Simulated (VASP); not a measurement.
Runs of VASP 6.6.1 on Ir. The structure is that of space group Fm-3m (No. 225), or close to it. The cells are those of the table. 

| task | cell | k mesh | gap on the mesh (eV) | pressure (GPa) | relaxed volume (Å³/atom) |
| --- | --- | --- | --- | --- | --- |
| relaxation of cell and atoms | relaxed from a = 2.725 Å, angles 60.0°, 1 atom | 8 × 8 × 8 | none | -0.4 | 13.99 |
| relaxation of cell and atoms | relaxed from a = 2.698 Å, angles 60.0°, 1 atom | 18 × 18 × 18 | none | 0.0 | 13.92 |
| single point | a = 2.695 Å, angles 60.0°, 1 atom | 18 × 18 × 18 | none | (a) | - |
| single point | a = 2.698 Å, angles 60.0°, 1 atom | 8 × 8 × 8 | none | 2.5 | - |

Alike in all rows: level LDA; potentials or basis VASP PAW LDA potentials, release 64 (Ir); no spin polarisation; cutoff (eV) 500; smearing gaussian 0.1 eV.

Fill in the values left out.

(a) 2.6.

Caveats: spin-orbit coupling is left out, which moves the levels of the heavy elements.

A k mesh can miss the band edges, and the runs leave out spin-orbit coupling on Ir.

A gap of «none» marks levels without a gap at the run's occupations.

Wall times: LDA single point (2 runs), 13 to 14 s each; LDA cell relaxation (2 runs), 6.7 to 41 s each. They ran on one MPI rank of various AMD EPYC and Intel Xeon processors. Launch command: `mpirun -np 1 vasp_std > vasp.out`. This isn't a like-for-like benchmark. The hosts were shared with other jobs, which can slow a run.
